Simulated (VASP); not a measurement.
# LiF (I4/mcm) in VASP: further runs

LiF is run at these levels: PBE; tasks: single point, relaxation of cell and atoms.

All numbers are computed with VASP 6.6.1; they aren't measurements. Logs are shortened: lines on timing, memory, paths and dates and some standing lists are left out, and cuts for length are marked.

### Step 1. The cell of the first run

Symmetry: I4/mcm, No. 140, tetragonal system. The conventional cell has a = 6.617 Å, b = 6.617 Å, c = 4.037 Å, α = 90.00°, β = 90.00°, γ = 90.00°. Within 2.5 Å of Li (site symmetry m2m) lie 5 F at 1.90 to 2.02 Å. Within 2.5 Å of F (site symmetry m2m) lie 5 Li at 1.90 to 2.02 Å.

### Step 2. Single point, PBE

INCAR reads:

```
SYSTEM = LiF
PREC = Accurate
ENCUT = 520
EDIFF = 1E-6
ISMEAR = 0
SIGMA = 0.02
LREAL = .FALSE.
LASPH = .TRUE.
NELM = 80
ALGO = Normal
ISIF = 2
LWAVE = .FALSE.
LCHARG = .FALSE.
GGA = PE
NBANDS = 30
```

KPOINTS reads:

```
Automatic mesh
0
G
  8 8 8
  0 0 0
```

POSCAR reads:

```
LiF
1.0
   -3.3085077793      3.3085077793      2.0183108029
    3.3085077793     -3.3085077793      2.0183108029
    3.3085077793      3.3085077793     -2.0183108029
Li F
4 4
Direct
    0.8536319426      0.6463680574      0.5000000000
    0.6463680574      0.1463680574      0.7927361149
    0.3536319426      0.8536319426      0.2072638851
    0.1463680574      0.3536319426      0.5000000000
    0.3497424488      0.1502575512      0.5000000000
    0.6502575512      0.8497424488      0.5000000000
    0.1502575512      0.6502575512      0.8005151024
    0.8497424488      0.3497424488      0.1994848976
```

Potentials or basis: VASP PAW PBE potentials, release 64 (Li_sv, F).

Run with:

```console
$ cat potpaw_PBE.64/Li_sv/POTCAR potpaw_PBE.64/F/POTCAR > POTCAR
$ mpirun -np 1 vasp_std > vasp.out
```

OUTCAR:

```text
SYSTEM = LiF
   PREC = Accurate
   ENCUT = 520
   EDIFF = 1E-6
   ISMEAR = 0
   LREAL = .FALSE.
   LASPH = .TRUE.
   NELM = 80
   ISIF = 2
   GGA = PE

 ion  position               nearest neighbor table
   1  0.854  0.646  0.500-   6 1.90   7 1.96   8 1.96   5 2.02   5 2.02
   2  0.646  0.146  0.793-   8 1.90   6 1.96   5 1.96   7 2.02   7 2.02
   3  0.354  0.854  0.207-   7 1.90   6 1.96   5 1.96   8 2.02   8 2.02
   4  0.146  0.354  0.500-   5 1.90   7 1.96   8 1.96   6 2.02   6 2.02
   5  0.350  0.150  0.500-   4 1.90   3 1.96   2 1.96   1 2.02   1 2.02
   6  0.650  0.850  0.500-   1 1.90   2 1.96   3 1.96   4 2.02   4 2.02
   7  0.150  0.650  0.801-   3 1.90   1 1.96   4 1.96   2 2.02   2 2.02
   8  0.850  0.350  0.199-   2 1.90   1 1.96   4 1.96   3 2.02   3 2.02

  LATTYP: Found a body centered tetragonal cell.
 ALAT       =     6.6170155586
 C/A-ratio  =     0.6100365898

  Lattice vectors:

 A1 = (  -3.3085077793,   3.3085077793,   2.0183108029)
 A2 = (   3.3085077793,  -3.3085077793,   2.0183108029)
 A3 = (   3.3085077793,   3.3085077793,  -2.0183108029)

Analysis of symmetry for initial positions (statically):
=====================================================================
 Subroutine PRICEL returns:
 Original cell was already a primitive cell.

 Routine SETGRP: Setting up the symmetry group for a
 body centered tetragonal supercell.

 Subroutine GETGRP returns: Found 16 space group operations
 (whereof  8 operations were pure point group operations)
 out of a pool of 16 trial point group operations.

The static configuration has the point symmetry C_4h.
 The point group associated with its full space group is D_4h.

Analysis of symmetry for dynamics (positions and initial velocities):
=====================================================================
 Subroutine PRICEL returns:
 Original cell was already a primitive cell.

 Routine SETGRP: Setting up the symmetry group for a
 body centered tetragonal supercell.

 Subroutine GETGRP returns: Found 16 space group operations
 (whereof  8 operations were pure point group operations)
 out of a pool of 16 trial point group operations.

The dynamic configuration has the point symmetry C_4h.
 The point group associated with its full space group is D_4h.

 Subroutine INISYM returns: Found 16 space group operations
 (whereof  8 operations are pure point group operations),
 and found     1 'primitive' translations

----------------------------------------------------------------------------------------

                                     Primitive cell

  volume of cell :      88.3715

  direct lattice vectors                    reciprocal lattice vectors
    -3.308507779  3.308507779  2.018310803     0.000000000  0.151125533  0.247731915
     3.308507779 -3.308507779  2.018310803     0.151125533  0.000000000  0.247731915
     3.308507779  3.308507779 -2.018310803     0.151125533  0.151125533  0.000000000

  length of vectors
     5.095686995  5.095686995  5.095686995     0.290189642  0.290189642  0.213723778

  position of ions in fractional coordinates (direct lattice)
     0.853631943  0.646368057  0.500000000
     0.646368057  0.146368057  0.792736115
     0.353631943  0.853631943  0.207263885
     0.146368057  0.353631943  0.500000000
     0.349742449  0.150257551  0.500000000
     0.650257551  0.849742449  0.500000000
     0.150257551  0.650257551  0.800515102
     0.849742449  0.349742449  0.199484898

  ion indices of the primitive-cell ions
   primitive index   ion index
                 1           1
                 2           2
                 3           3
                 4           4
                 5           5
                 6           6
                 7           7
                 8           8

----------------------------------------------------------------------------------------

 KPOINTS: Automatic mesh

Automatic generation of k-mesh.
 Grid dimensions read from file:
 generate k-points for:    8    8    8

 Generating k-lattice:

  Cartesian coordinates                     Fractional coordinates (reciprocal lattice)
     0.000000000  0.018890692  0.030966489     0.125000000  0.000000000  0.000000000
     0.018890692  0.000000000  0.030966489     0.000000000  0.125000000  0.000000000
     0.018890692  0.018890692  0.000000000     0.000000000  0.000000000  0.125000000

  Length of vectors
     0.036273705  0.036273705  0.026715472

  Shift w.r.t. Gamma in fractional coordinates (k-lattice)
     0.000000000  0.000000000  0.000000000

 Subroutine IBZKPT returns following result:
 ===========================================

 Found     59 irreducible k-points:

 Following reciprocal coordinates:
            Coordinates               Weight
  0.000000  0.000000  0.000000      1.000000
  0.125000 -0.000000  0.000000      8.000000
  0.250000 -0.000000  0.000000      8.000000
  0.375000 -0.000000  0.000000      8.000000
  0.500000 -0.000000  0.000000      4.000000
  0.125000  0.125000  0.000000      8.000000
[... 16 lines left out ...]
  0.250000  0.125000  0.125000     16.000000
  0.375000  0.125000  0.125000      8.000000
 [... further k-points ...]
   k-points           NKPTS =     59   k-points in BZ     NKDIM =     59   number of bands    NBANDS=     30
   number of dos      NEDOS =    301   number of ions     NIONS =      8
   total plane-waves  NPLWV =  64000
   dimension x,y,z NGX =    40 NGY =   40 NGZ =   40
   dimension x,y,z NGXF=    80 NGYF=   80 NGZF=   80
   ions per type =               4   4
   NGX,Y,Z   is equivalent  to a cutoff of  13.05, 13.05, 13.05 a.u.
   NGXF,Y,Z  is equivalent  to a cutoff of  26.10, 26.10, 26.10 a.u.
 SYSTEM =  LiF
   PREC   = accura    normal or accurate (medium, high low for compatibility)
   ISTART =      0    job   : 0-new  1-cont  2-samecut
   ICHARG =      2    charge: 1-file 2-atom 10-const
   ISPIN  =      1    spin polarized calculation?
   LNONCOLLINEAR =      F non collinear calculations
   LSORBIT =      F    spin-orbit coupling
   LASPH  =      T    aspherical Exc in radial PAW
   ENCUT  =  520.0 eV  38.22 Ry    6.18 a.u.   9.47  9.47  9.47*2*pi/ulx,y,z
   NELM   =     80;   NELMIN=  2; NELMDL= -5     # of ELM steps
   EDIFF  = 0.1E-05   stopping-criterion for ELM
   LREAL  =      F    real-space projection
   EDIFFG = 0.1E-04   stopping-criterion for IOM
   NSW    =      0    number of steps for IOM
   IBRION =     -1    ionic relax: 0-MD 1-quasi-New 2-CG
   NFREE  =      0    steps in history (QN), initial steepest desc. (CG)
   ISIF   =      2    stress and relaxation
   ISYM   =      2    0-nonsym 1-usesym 2-fastsym
   POTIM  = 0.5000    time-step for ionic-motion
   TEBEG  =    0.0;   TEEND  =   0.0 temperature during run
   PSTRESS=    0.0 pullay stress
   NELECT =      40.0000    total number of electrons
   NUPDOWN=      -1.0000    fix difference up-down
   EMIN   =  10.00;   EMAX   =-10.00  energy-range for DOS
   EFERMI =   0.00;   METHOD = LEGACY
   ISMEAR =     0;   SIGMA  =   0.02  broadening in eV -4-tet -1-fermi 0-gaus
   EFERMI_NEDOS =   21; number of points for ismear=-14 and -15
   IALGO  =     38    algorithm
   IMIX   =      4    mixing-type and parameters
     AMIX     =   0.40;   BMIX     =  1.00
     AMIX_MAG =   1.60;   BMIX_MAG =  1.00
  volume/ion in A,a.u.               =      11.05        74.55
  Fermi-wavevector in a.u.,A,eV,Ry     =   1.256967  2.375324 21.496760  1.579967
  Thomas-Fermi vector in A             =   2.390650
   LORBIT       =      0    0 simple, 1 ext, 2 COOP (PROOUT), +10 PAW based schemes
   GGA     = PE    functional components
   LHFCALC =     F    Hartree Fock is set to
   AEXX    =    0.0000 exact exchange contribution
   IVDW    =     0    specifies the selected vdW correction
   LEPSILON=     F    determine dielectric tensor
   LRPA    =     F    only Hartree local field effects (RPA)
 non-spin polarized calculation
 Gauss-broadening in eV      SIGMA  =   0.02
  energy-cutoff  :      520.00
  volume of cell :       88.37
 maximum number of plane-waves:      2407
 NGX is ok and might be reduce to    40

 number of electron      40.0000024 magnetization

 Free energy of the ion-electron system (eV)
  ---------------------------------------------------
  ext. energy  EPLUGINS =         0.00000000
  ---------------------------------------------------
  free energy    TOTEN  =       -38.38491360 eV

  energy without entropy =      -38.38491360  energy(sigma->0) =      -38.38491360

 E-fermi :  -2.5306     XC(G=0):  -8.1792

 val. band max:       -2.6845035920   @ k =   0.0000   0.0000   0.0000
 cond. band min:       4.2193672973   @ k =   0.0000   0.0000   0.0000
 fundamental gap:      6.9038708893
 Fermi energy:        -2.5306368196

 k-point     1 :       0.0000    0.0000    0.0000
  band No.  band energies     occupation
      1     -43.6624      2.00000
      2     -43.6122      2.00000
      3     -43.6008      2.00000
      4     -43.6008      2.00000
      5     -22.4199      2.00000
      6     -22.1019      2.00000
[... 22 lines left out ...]
     29      13.4500      0.00000
     30      13.5708      0.00000

 k-point     2 :       0.1250   -0.0000    0.0000
  band No.  band energies     occupation
      1     -43.6591      2.00000
      2     -43.6134      2.00000
      3     -43.6019      2.00000
      4     -43.6012      2.00000
      5     -22.3993      2.00000
      6     -22.1146      2.00000
[... 22 lines left out ...]
     29      13.3046      0.00000
     30      13.3212      0.00000

 k-point     3 :       0.2500   -0.0000    0.0000
  band No.  band energies     occupation
      1     -43.6499      2.00000
      2     -43.6155      2.00000
      3     -43.6048      2.00000
      4     -43.6037      2.00000
      5     -22.3413      2.00000
      6     -22.1387      2.00000
[... 682 lines left out ...]
     29      13.5616      0.00000
     30      13.9081      0.00000

 k-point    24 :       0.3750    0.1250    0.1250
  band No.  band energies     occupation
      1     -43.6249      2.00000
      2     -43.6249      2.00000
      3     -43.6110      2.00000
      4     -43.6110      2.00000
      5     -22.1803      2.00000
      6     -22.1803      2.00000
[... 22 lines left out ...]
     29      13.7345      0.00000
     30      13.7349      0.00000

 [... further k-points ...]

------------------------ aborting loop because EDIFF is reached ----------------------------------------

  FORCE on cell =-STRESS in cart. coord.  units (eV):
  Direction    XX          YY          ZZ          XY          YZ          ZX
  --------------------------------------------------------------------------------------
  -------------------------------------------------------------------------------------
  Total       -0.1164160     -0.1164160     -0.2178760      0.0000000      0.0000000      0.0000000
  in kB       -2.1106247     -2.1106247     -3.9500952      0.0000000      0.0000000      0.0000000
  external PRESSURE =      -2.7237815 kB  Pullay stress =       0.0000000 kB

 VOLUME and BASIS-vectors are now :
 -----------------------------------------------------------------------------
  energy-cutoff  :      520.00
  volume of cell :       88.37
      direct lattice vectors                 reciprocal lattice vectors
    -3.308507779  3.308507779  2.018310803     0.000000000  0.151125533  0.247731915
     3.308507779 -3.308507779  2.018310803     0.151125533  0.000000000  0.247731915
     3.308507779  3.308507779 -2.018310803     0.151125533  0.151125533  0.000000000

 POSITION                                       TOTAL-FORCE (eV/Angst)
 -----------------------------------------------------------------------------------
      0.96852      2.33999      2.01831        -0.000579      0.000579     -0.000000
      0.96852      4.27703     -0.00000        -0.000579     -0.000579      0.000000
      2.33999     -0.96852      2.01831         0.000579      0.000579     -0.000000
      2.33999      0.96852      0.00000         0.000579     -0.000579     -0.000000
      0.99426      2.31425      0.00000        -0.002416      0.002416     -0.000000
      2.31425      0.99426      2.01831         0.002416     -0.002416     -0.000000
      4.30276      0.99426      0.00000        -0.002416     -0.002416      0.000000
     -0.99426      2.31425      2.01831         0.002416      0.002416     -0.000000
 -----------------------------------------------------------------------------------
    total drift:                               -0.000001      0.000000      0.000000

  FREE ENERGIE OF THE ION-ELECTRON SYSTEM (eV)
  ---------------------------------------------------
  free  energy   TOTEN  =       -38.3849136012 eV

  energy  without entropy=      -38.3849136012  energy(sigma->0) =      -38.38491360
```

It took 88 s on 1 thread of Intel Xeon 6975P-C (Granite Rapids), shared host; peak memory 0.28 GiB.

Results:

```yaml
Free_energy: -38.3849 eV
Largest_force: 0.003 eV/Å
Band_gap_on_the_k_mesh: 6.90 eV
```

Forces on the atoms (eV/Å):
```
Li  -0.001  0.001  0.000
Li  -0.001 -0.001  0.000
Li   0.001  0.001  0.000
Li   0.001 -0.001  0.000
F   -0.002  0.002  0.000
F    0.002 -0.002  0.000
F   -0.002 -0.002  0.000
F    0.002  0.002  0.000
```

Caveat: the cutoff is under 1.25 times the usual one of these potentials, so pressure, stress and relaxed cells hold a basis-set (Pulay) error.

### Step 3. Relaxation of cell and atoms, PBE

This run uses another cell than the first one, of 11.07 Å³/atom.

INCAR reads:

```
SYSTEM = LiF
PREC = Accurate
ENCUT = 600
EDIFF = 1E-6
ISMEAR = 0
SIGMA = 0.02
LREAL = .False.
LASPH = .True.
NELM = 80
ALGO = Normal
ISIF = 3
LWAVE = .False.
LCHARG = .False.
GGA = PE
IBRION = 2
NSW = 100
EDIFFG = -0.01
```

KPOINTS reads:

```
regular mesh
0
Gamma
  8 8 8
  0 0 0
```

POSCAR reads:

```
LiF
1.0
   -3.3084188101      3.3084188101      2.0233489304
    3.3084188101     -3.3084188101      2.0233489304
    3.3084188101      3.3084188101     -2.0233489304
Li F
4 4
Direct
    0.8537333016      0.6462666984      0.5000000000
    0.6462666984      0.1462666984      0.7925333967
    0.3537333016      0.8537333016      0.2074666033
    0.1462666984      0.3537333016      0.5000000000
    0.3498200895      0.1501799105      0.5000000000
    0.6501799105      0.8498200895      0.5000000000
    0.1501799105      0.6501799105      0.8003598210
    0.8498200895      0.3498200895      0.1996401790
```

Potentials or basis: VASP PAW PBE potentials, release 64 (Li_sv, F).

Run with:

```console
$ cat potpaw_PBE.64/Li_sv/POTCAR potpaw_PBE.64/F/POTCAR > POTCAR
$ mpirun -np 1 vasp_std > vasp.out
```

It took 10 min on 1 thread of Intel Xeon 8259CL, shared host; peak memory 0.33 GiB.

The run converged. Its results:

```
Free energy                           : -38.3959 eV
Relaxed volume                        : 10.92 Å³/atom
Relaxed cell                          : a = 5.076 Å, b = 5.076 Å, c = 5.076 Å, α = 99.02°, β = 99.02°, γ = 133.34°
Space group after relaxing (to 0.1 Å) : I4/mcm (No. 140)
Energy gained by relaxing             : 0.3 meV/atom
Ionic steps                           : 3
Pressure after relaxing               : 0.1 GPa
Largest force after relaxing          : 0.006 eV/Å
Band gap on the k mesh                : 6.94 eV
```

Forces on the atoms (eV/Å):
```
Li   0.003 -0.003  0.000
Li   0.003  0.003  0.000
Li  -0.003 -0.003  0.000
Li  -0.003  0.003  0.000
F    0.005 -0.005  0.000
F   -0.005  0.005  0.000
F    0.005  0.005  0.000
F   -0.005 -0.005  0.000
```

Stress tensor (GPa, compression positive):
```
 0.13  0.00  0.00
 0.00  0.13  0.00
 0.00  0.00 -0.01
```

Step by step:
```tsv
step	energy change (eV)	largest force (eV/Å)	pressure (GPa)	volume (Å³)
1	0.0000	0.0058	-0.60	88.59
2	-0.0017	0.0057	-0.32	88.05
3	-0.0023	0.0064	0.08	87.33
```

Final structure:
```
Li F
1.0
    -3.29566    3.29566    2.01014
     3.29566   -3.29566    2.01014
     3.29566    3.29566   -2.01014
Li F
4 4
Direct
  0.85366 0.64634 0.50000
  0.64634 0.14634 0.79267
  0.35366 0.85366 0.20733
  0.14634 0.35366 0.50000
  0.34976 0.15024 0.50000
  0.65024 0.84976 0.50000
  0.15024 0.65024 0.80048
  0.84976 0.34976 0.19952
```

Levels at points of the mesh, in eV from the valence-band top:
```
           k point  band 18  band 19  band 20  band 21  band 22  band 23
(0.00, 0.00, 0.00)    -0.27    -0.27     0.00     6.94    12.26    12.26
(0.50, 0.00, 0.00)    -0.41    -0.15    -0.15     9.56     9.56    11.86
(0.50, 0.50, 0.00)    -0.36    -0.36    -0.25     7.94    10.29    12.87
(0.50, 0.50, 0.50)    -0.68    -0.68    -0.38     8.89    11.16    11.16
```

Caveat: the cutoff is under 1.25 times the usual one of these potentials, so pressure, stress and relaxed cells hold a basis-set (Pulay) error. A k mesh can miss the band edges.
